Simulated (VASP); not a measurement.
**ZnSe: single point with PBEsol**

Crystal: ZnSe.

```
Zn Se
1.0
     2.83068    2.83068    0.00000
    -2.83068    2.83068    0.00000
     0.00000    2.83068    2.80004
Zn Se
1 1
Direct
  0.00000 0.00000 0.00000
  0.75000 0.25000 0.50000
```

This cell differs from its parent crystal: film at in-plane strain +0.005.

```yaml
Program: VASP 6.6.1
Task: single point
Functional: PBEsol
Potentials_or_basis: VASP PAW PBE potentials, release 64 (Zn, Se)
Cutoff: 520 eV
k_mesh: 8 × 8 × 8
Occupations: gaussian, width 0.01 eV
Spin: non-collinear spin, zero start, spin-orbit coupling
Starting_moments: "[[0.0, 0.0, 0.0], [0.0, 0.0, 0.0]] μB"
```

```yaml
Pressure: 0.1 GPa
Net_moment: 0.00 μB per cell
Valence_electrons_inside_the_program's_atomic_spheres: Zn 10.79; Se 3.89
```

Stress tensor (GPa, compression positive):
```
-0.06  0.00  0.00
 0.00 -0.06  0.00
 0.00  0.00  0.32
```

Moments on the atoms (μB; x, y, z):
```
Zn  0.00 0.00 0.00
Se  0.00 0.00 0.00
```

Run time: 7.1 min on 1 thread of Intel Xeon 8259CL (shared host), peak memory 0.39 GiB.

Caveat: the cell differs from its parent crystal (film at in-plane strain +0.005); the PAW data sets were made with another functional, which shifts forces and pressure a little.
